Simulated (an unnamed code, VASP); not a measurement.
## Cu: VASP beside the unnamed code

File POSCAR:

```
Cu
1.0
    2.5340966698      0.0000000000      0.0000000000
   -1.2670483349      2.1068084080      0.0000000000
    0.0000000000      0.0000000000      4.1125710000
Cu
2
Direct
    0.3333333333      0.6666666667      0.2500000000
    0.6666666667      0.3333333333      0.7500000000
```

The input INCAR.step1:

```
SYSTEM = Cu
PREC = Accurate ; ENCUT = 520
ISMEAR = 0 ; SIGMA = 0.15
LREAL = .FALSE. ; LASPH = .TRUE.
NELM = 80 ; NBANDS = 18
GGA = PE ; ALGO = Normal
EDIFF = 1E-4 ; LWAVE = .TRUE.
LCHARG = .FALSE.
```

Contents of INCAR.step2:

```
SYSTEM = Cu
PREC = Accurate ; ENCUT = 520
EDIFF = 1E-7 ; ISMEAR = 0
SIGMA = 0.15 ; LREAL = .FALSE.
LASPH = .TRUE. ; NELM = 80
ALGO = Normal ; ISIF = 2
LWAVE = .FALSE. ; LCHARG = .FALSE.
METAGGA = R2SCAN ; LMIXTAU = .TRUE.
NBANDS = 18 ; ISTART = 1
```

File KPOINTS:

```
Automatic mesh
0
G
  24 24 12
  0 0 0
```

Input for the unnamed code:

```yaml
crystal:
  lattice:
    - [2.5340966698, 0.0, 0.0]
    - [-1.2670483349, 2.106808408, 0.0]
    - [0.0, 0.0, 4.112571]
  atoms:
    - { symbol: Cu, position: [0.3333333333, 0.6666666667, 0.25] }
    - { symbol: Cu, position: [0.6666666667, 0.3333333333, 0.75] }
basis:
  ecutwfc: 500
kpoints:
  mp_grid: { grid: [24, 24, 12] }
hamiltonian:
  xc: r2scan
scf:
  occupations: { method: gaussian, width: 0.15 }
output:
  forces: true
  stress: true
  eigenvalues: true
```

Change from the starting cell: strain -0.0400 x Voigt [0, 1, 0, 0, 0, 0], atoms carried along.

Alike in both runs: task single point; functional r2SCAN; k mesh 24 × 24 × 12; occupations gaussian, width 0.15 eV; no spin polarisation.

|  | VASP | unnamed code |
| --- | --- | --- |
| version | VASP 6.6.1 | unnamed code |
| potentials or method | VASP PAW PBE potentials, release 64 (Cu) | scalar-relativistic, plane waves, PAW |
| plane-wave cutoff (eV) | 520 | 500 |
| valence electrons in the cell | 22 | 38 |

```tsv
	VASP	unnamed code	unnamed code less VASP
gap on the k mesh at the Fermi level (eV)	none	none	-
pressure (GPa)	8.5	7.8	-0.74
traceless stress, the component that is largest in VASP (GPa)	3.80	3.84	+0.045
rms of the force components (eV/Å)	0.045	0.046	+0.0008
```

VASP's potentials were made for PBE, not for r2SCAN. Atom by atom the forces differ by 0.001 eV/Å (rms over components). A gap of «none» marks a metal or a gap that the smearing closes. VASP's potentials hold 22 valence electrons a cell and the unnamed code's 38, so a difference there can come from the potentials and not from the codes.

How long it took:

- unnamed code: 88 s of wall time on 1 thread of an Intel Xeon Platinum 8259CL (Skylake/Cascade Lake), started by `dft run input.yaml --threads 1 --pin off --max-ram 2560MiB --backend cpu --events-out ev --progress --plain --runs-dir out`.

Each time is that of a single run on a host shared with other jobs, which can slow it. A time includes anything else that the run computed. The unnamed code was a development build. These times show the scale of the cost.
